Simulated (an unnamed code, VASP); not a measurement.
# ZrB3Se2 in VASP and in the unnamed code

```xyz
6
Lattice="3.2556 1.8796 2.8868 -3.2556 1.8796 2.8868 0.0000 -3.7593 2.8868" Properties=species:S:1:pos:R:3 pbc="T T T"
Zr    0.0000    0.0000    0.0000
B     0.0000    1.8796    2.8868
B     1.6278   -0.9398    2.8868
B    -1.6278   -0.9398    2.8868
Se    0.0000    0.0000    5.9832
Se    0.0000    0.0000    2.6772
```

Alike in both runs: task relaxation of cell and atoms; functional PBE; k mesh 6 × 6 × 6; occupations gaussian, width 0.1 eV; no spin polarisation.

```csv
,VASP,unnamed code
version,VASP 6.6.1,unnamed code
potentials or method,"VASP PAW PBE potentials, release 64 (Zr_sv, B, Se)","scalar-relativistic, plane waves, PAW"
plane-wave cutoff (eV),600,420
valence electrons in the cell,33,53
```

|  | VASP | unnamed code | unnamed code less VASP |
| --- | --- | --- | --- |
| gap on the k mesh at the Fermi level, each at its own relaxed structure (eV) | none | none | - |
| relaxed volume (Å³/atom) | 17.73 | 17.62 | -0.109 |
| relaxed length of the cell vector where the two differ most in proportion (Å) | 4.746 | 4.735 | -0.0109 |

A gap of «none» marks a metal or a gap that the smearing closes. VASP's potentials hold 33 valence electrons a cell and the unnamed code's 53, so a difference there can come from the potentials and not from the codes.

How long it took:

|  | VASP | unnamed code |
| --- | --- | --- |
| wall time | not given | 25 s |
| run on | 1 core | 1 thread |
| processor | Intel Xeon 6975P-C (Granite Rapids) | Intel Xeon Platinum 8259CL (Skylake/Cascade Lake) |
| launch command | `mpirun -np 1 vasp_std > vasp.out` | `dft run input.yaml --threads 1 --pin off --max-ram 2048MiB --backend cpu --events-out ev --progress --plain --runs-dir out` |

Each run was timed once on a shared host, so it is rough. The unnamed code's time covers its whole relaxation, of 4 steps. The unnamed code was a development build. These times show the scale of the cost.
